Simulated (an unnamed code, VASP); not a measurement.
One calculation of Mg5CdTe6, two programs

```
Mg Cd Te
1.0
     4.61981    0.00000    0.00000
     0.00000    4.61981    0.00000
     0.00000    0.00000   19.54746
Mg Cd Te
5 1 6
Direct
  0.00000 0.00000 0.83141
  0.50000 0.50000 0.66568
  0.00000 0.00000 0.50000
  0.50000 0.50000 0.33432
  0.00000 0.00000 0.16859
  0.50000 0.50000 0.00000
  0.50000 0.00000 0.58284
  0.00000 0.50000 0.41716
  0.50000 0.00000 0.25145
  0.00000 0.50000 0.08627
  0.50000 0.00000 0.91373
  0.00000 0.50000 0.74855
```

Alike in both runs: functional PBE; k mesh 6 × 6 × 2; occupations gaussian, width 0.02 eV; no spin polarisation.

The unnamed code relaxed the structure, and its values are those at the end. VASP's run is a single point on that final structure, the one shown.

```csv
,VASP,unnamed code
version,VASP 6.6.1,unnamed code
potentials or method,"VASP PAW PBE potentials, release 64 (Mg, Cd, Te)","scalar-relativistic, plane waves, PAW"
plane-wave cutoff (eV),520,420
valence electrons in the cell,58,166
```

VASP gave:

| Quantity | Value |
| --- | --- |
| gap on the k mesh at the Fermi level (eV) | 1.89 |
| least direct gap on the mesh (eV) | 1.89 |
| pressure (GPa) | 0.0 |
| rms of the force components (eV/Å) | 0.004 |

Q: Estimate the unnamed code's values.

A: gap on the k mesh at the Fermi level (eV): 1.90; least direct gap on the mesh (eV): 1.90; pressure (GPa): 0.0; rms of the force components (eV/Å): 0.000.

VASP's potentials hold 58 valence electrons a cell and the unnamed code's 166, so a difference there can come from the potentials and not from the codes.

Spin-orbit coupling is off throughout.

Run times:

|  | unnamed code | VASP |
| --- | --- | --- |
| wall time | 8.9 min | not given |
| run on | 1 thread | 1 core |
| processor | Intel Xeon at 2.5 GHz (Skylake/Cascade Lake) | AMD EPYC 9R45 (Zen 5) |
| launch command | `dft run input.yaml --threads 1 --pin off --max-ram 2560MiB --backend cpu --events-out ev --progress --plain --runs-dir out` | `mpirun -np 1 vasp_std > vasp.out` |

Each time is that of a single run on a shared host, so it is rough. The unnamed code's time covers its whole relaxation, of 4 steps. The unnamed code was a development build.
